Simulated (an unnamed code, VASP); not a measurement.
# Two plane-wave programs on WS

The input INCAR:

```
SYSTEM = WS
PREC = Accurate
ENCUT = 520
EDIFF = 1E-6
ISMEAR = 0
SIGMA = 0.1
LREAL = .False.
LASPH = .True.
NELM = 150
ALGO = Fast
ISIF = 2
LWAVE = .False.
LCHARG = .True.
ISPIN = 2
MAGMOM = 1 -1 0 0
LORBIT = 11
LMAXMIX = 4
GGA = PS
LELF = .True.
LVHAR = .True.
NBANDS = 32
```

KPOINTS

```
regular mesh
0
Gamma
  14 14 7
  0 0 0
```

File POSCAR:

```
WS
1.0
    0.0000000000      2.6398533320      2.6398533320
    2.6398533320      0.0000000000      2.6398533320
    5.2797066640      5.2797066640      0.0000000000
W S
2 2
Direct
    1.0000000000      0.0000000000      0.0000000000
    1.0000000000      0.0000000000      0.5000000000
    0.2500000000      0.2500000000      0.1250000000
    0.2500000000      0.2500000000      0.6250000000
```

Input for the unnamed code:

```yaml
crystal:
  lattice:
    - [0.0, 2.639853332, 2.639853332]
    - [2.639853332, 0.0, 2.639853332]
    - [5.279706664, 5.279706664, 0.0]
  atoms:
    - { symbol: W, position: [1.0, 0.0, 0.0], spin: 1.0 }
    - { symbol: S, position: [0.25, 0.25, 0.125] }
    - { symbol: W, position: [1.0, 0.0, 0.5], spin: -1.0 }
    - { symbol: S, position: [0.25, 0.25, 0.625] }
basis:
  ecutwfc: 420
kpoints:
  mp_grid: { grid: [14, 14, 7] }
hamiltonian:
  xc: pbesol
scf:
  occupations: { method: gaussian, width: 0.1 }
  lower_state_search: "off"
output:
  forces: true
  stress: true
  eigenvalues: true
  populations: true
  write_density: true
  write_potential: true
  elf: true
  volumetric_format: npy
magnetization:
  spin_polarized: true
```

Alike in both runs: task single point; functional PBEsol; k mesh 14 × 14 × 7; occupations gaussian, width 0.1 eV; collinear spin.

|  | VASP | unnamed code |
| --- | --- | --- |
| version | VASP 6.6.1 | unnamed code |
| potentials or method | VASP PAW PBE potentials, release 64 (W_sv, S) | scalar-relativistic, plane waves, PAW |
| plane-wave cutoff (eV) | 520 | 420 |
| valence electrons in the cell | 40 | 40 |

|  | VASP | unnamed code | unnamed code less VASP |
| --- | --- | --- | --- |
| gap on the k mesh at the Fermi level (eV) | none | none | - |
| pressure (GPa) | 0.4 | 0.0 | -0.44 |
| net moment per atom (μB) | 0.00 | 0.00 | 0.000 |

VASP's potentials were made for PBE, not for PBEsol. A gap of «none» marks a metal or a gap that the smearing closes. The functional is the same, so the differences come from potentials, cutoffs and numerics. The unnamed code's warnings: seeded moment not kept.

Spin-orbit coupling is off throughout.

How long it took:

|  | unnamed code | VASP |
| --- | --- | --- |
| wall time | 29 s | not given |
| run on | 1 thread | 1 core |
| processor | Intel Xeon 6975P-C (Granite Rapids) | virtual AMD Turin |
| launch command | `dft run input.yaml --threads 1 --pin off --max-ram 2560MiB --backend cpu --events-out ev --progress --plain --runs-dir out` | `mpirun -np 1 vasp_std > vasp.out` |

Each run was timed once on a host shared with other jobs, which can slow it. A time includes anything else that the run computed. The unnamed code was a development build.
